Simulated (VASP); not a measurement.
Set up this calculation in VASP 6.6.1, as the native input.

```
Task                   : single point
Functional             : LDA
Potentials or basis    : VASP PAW LDA potentials, release 64 (Cr_pv, Rh_pv)
Cutoff                 : 520 eV
k mesh                 : 8 × 8 × 8
Occupations            : fermi-dirac, width 0.05 eV
Spin                   : no spin polarisation
Dipole correction      : no
Further INCAR settings : ALGO = Normal; EDIFF = 1e-06; NBANDS = 36
```

The structure of CrRh3 lies in POSCAR:

```
CrRh3
1.0
    3.7905530633      0.0000000000      0.0000000000
    0.0000000000      3.7905530633      0.0000000000
    0.0000000000      0.0000000000      3.7905530633
Cr Rh
1 3
Direct
    0.0000000000      0.0000000000      0.0000000000
    0.0000000000      0.5000000000      0.5000000000
    0.5000000000      0.5000000000      0.0000000000
    0.5000000000      0.0000000000      0.5000000000
```

One way to write it, as run:

INCAR

```
SYSTEM = CrRh3
  PREC = Accurate
  ENCUT = 520
  EDIFF = 1E-6
  ISMEAR = -1
  SIGMA = 0.05
  LREAL = .FALSE.
  LASPH = .TRUE.
  NELM = 60
  ALGO = Normal
  ISIF = 2
  LWAVE = .FALSE.
  LCHARG = .FALSE.
  NBANDS = 36
```

KPOINTS

```
regular mesh
0
G
  8 8 8
  0 0 0
```

Potentials or basis: VASP PAW LDA potentials, release 64 (Cr_pv, Rh_pv).

The run is started by

```sh
$ cat potpaw_LDA.64/Cr_pv/POTCAR potpaw_LDA.64/Rh_pv/POTCAR > POTCAR
$ mpirun -np 1 vasp_std > vasp.out
```

It gave:

The pressure is -18.2 GPa and the band gap on the k mesh is zero (an odd number of electrons rules out a gap without spin polarisation).

Caveat: the cell stands under tension; the run has no spin polarisation.

Run time: 54 s on 1 thread of Intel(R) Xeon(R) Platinum 8259CL CPU @ 2.50GHz (Skylake/Cascade Lake) (shared host), peak memory 0.17 GiB.
